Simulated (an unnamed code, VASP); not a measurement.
**C41O in VASP and in the unnamed code**

```
C O
1.0
     7.29465    0.00000    0.00000
    -3.33177    7.86203    0.00000
     0.00000    0.00000   23.58096
C O
41 1
Direct
  0.25009 0.16670 0.16963
  0.25009 0.66670 0.16963
  0.75009 0.16670 0.16963
  0.75009 0.66670 0.16963
  0.24991 0.33330 0.16963
  0.24991 0.83330 0.16963
  0.74991 0.33330 0.16963
  0.74991 0.83330 0.16963
  0.25009 0.41670 0.22189
  0.25009 0.91670 0.22189
  0.75009 0.41670 0.22189
  0.75009 0.91670 0.22189
  0.24991 0.08330 0.22189
  0.24991 0.58330 0.22189
  0.74991 0.08330 0.22189
  0.74991 0.58330 0.22189
  0.25001 0.16766 0.27414
  0.25001 0.66766 0.27414
  0.75001 0.16766 0.27414
  0.75001 0.66766 0.27414
  0.24999 0.33234 0.27414
  0.24999 0.83234 0.27414
  0.74999 0.33234 0.27414
  0.74999 0.83234 0.27414
  0.25006 0.41832 0.32662
  0.25006 0.91832 0.32662
  0.75006 0.41832 0.32662
  0.75006 0.91832 0.32662
  0.24994 0.08168 0.32662
  0.24994 0.58168 0.32662
  0.74994 0.08168 0.32662
  0.74994 0.58168 0.32662
  0.24988 0.17722 0.37450
  0.24988 0.67722 0.37450
  0.74988 0.17722 0.37450
  0.74988 0.67722 0.37450
  0.25012 0.32278 0.37450
  0.25012 0.82278 0.37450
  0.75012 0.32278 0.37450
  0.75012 0.82278 0.37450
  0.62488 0.30222 0.55048
  0.62488 0.30222 0.50172
```

Alike in both runs: task single point; functional PBE; dispersion D3(BJ); k mesh 4 × 4 × 1; occupations gaussian, width 0.05 eV; no spin polarisation.

```csv
,VASP,unnamed code
version,VASP 6.6.1,unnamed code
potentials or method,"VASP PAW PBE potentials, release 64 (C, O)","scalar-relativistic, plane waves, PAW"
plane-wave cutoff (eV),520,420
valence electrons in the cell,170,170
```

```tsv
	VASP	unnamed code	unnamed code less VASP
gap on the k mesh at the Fermi level (eV)	0.01	0.01	0.000
least direct gap on the mesh (eV)	0.03	0.03	+0.004
rms of the force components (eV/Å)	1.717	1.732	+0.0146
```

Noted on VASP's run: the standard files for N, O and F lose accuracy on very short bonds.

Time and hardware:

|  | VASP | unnamed code |
| --- | --- | --- |
| wall time | not given | 93 s |
| run on | 1 MPI rank | 4 threads |
| processor | AMD EPYC 7R13 (Zen 3) | Arm Neoverse N1 |
| GPUs | 1 NVIDIA H100 GPU | none |
| launch command | `mpirun -np 1 vasp_std > vasp.out` | `dft run input.yaml --threads 4 --pin off --max-ram 12288MiB --backend cpu --events-out ev --progress --plain --runs-dir out` |

Each run was timed once on a host shared with other jobs, which can slow it. A time includes anything else that the run computed. The unnamed code was a development build. These times show the scale of the cost.
